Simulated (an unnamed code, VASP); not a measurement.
**One calculation of MgSe, two programs**

Contents of POSCAR:

```
MgSe
1.0
    4.4160070514      0.0000000000      0.0000000000
   -2.2080035257      3.8243742898      0.0000000000
    0.0000000000      0.0000000000      5.5983709520
Mg Se
2 2
Direct
    0.3333333333      0.6666666667      0.2500000000
    0.6666666667      0.3333333333      0.7500000000
    0.6666666667      0.3333333333      0.2500000000
    0.3333333333      0.6666666667      0.7500000000
```

The input INCAR.step1:

```
PREC = Accurate
ENCUT = 520
ISMEAR = 0
SIGMA = 0.01
LREAL = False
LASPH = True
NELM = 100
NBANDS = 16
GGA = PE
ALGO = Normal
EDIFF = 1E-4
LWAVE = True
LCHARG = False
```

File INCAR.step2:

```
PREC = Accurate
ENCUT = 520
EDIFF = 1E-7
ISMEAR = 0
SIGMA = 0.01
LREAL = False
LASPH = True
NELM = 100
ALGO = Normal
ISIF = 2
LWAVE = False
LCHARG = False
METAGGA = R2SCAN
LMIXTAU = True
NBANDS = 16
ISTART = 1
```

KPOINTS

```
regular mesh
0
Gamma
  6 6 6
```

Input for the unnamed code:

```yaml
crystal:
  lattice:
    - [4.4160070514, 0.0, 0.0]
    - [-2.2080035257, 3.8243742898, 0.0]
    - [0.0, 0.0, 5.598370952]
  atoms:
    - { symbol: Mg, position: [0.3333333333, 0.6666666667, 0.25] }
    - { symbol: Mg, position: [0.6666666667, 0.3333333333, 0.75] }
    - { symbol: Se, position: [0.6666666667, 0.3333333333, 0.25] }
    - { symbol: Se, position: [0.3333333333, 0.6666666667, 0.75] }
kpoints:
  mp_grid: { grid: [6, 6, 6] }
  band_path:
    path:
      - [0.0, 0.0, 0.0]
      - [0.5, 0.0, 0.0]
      - [0.3333333333, 0.3333333333, 0.0]
      - [0.0, 0.0, 0.5]
      - [0.5, 0.0, 0.5]
      - [0.3333333333, 0.3333333333, 0.5]
    npoints: 1
hamiltonian:
  xc: r2scan
scf:
  occupations: { method: fixed }
  n_extra_bands: 5
output:
  forces: true
  stress: true
  eigenvalues: true
```

Change from the starting cell: biaxial_xy strain -1.9%.

Alike in both runs: task single point; functional r2SCAN; k mesh 6 × 6 × 6; no spin polarisation.

```csv
,VASP,unnamed code
version,VASP 6.6.1,unnamed code
potentials or method,"VASP PAW PBE potentials, release 64 (Mg, Se)","plane waves, PAW"
plane-wave cutoff (eV),520,500
occupations,"gaussian, width 0.01 eV",fixed
valence electrons in the cell,16,52
```

|  | VASP | unnamed code | unnamed code less VASP |
| --- | --- | --- | --- |
| gap on the k mesh at the Fermi level (eV) | 2.72 | 2.75 | +0.034 |
| pressure (GPa) | 2.1 | 2.4 | +0.23 |
| traceless stress, the component that is largest in VASP (GPa) | -1.05 | -1.10 | -0.049 |

VASP's potentials were made for PBE, not for r2SCAN. VASP's potentials hold 16 valence electrons a cell and the unnamed code's 52, so a difference there can come from the potentials and not from the codes.
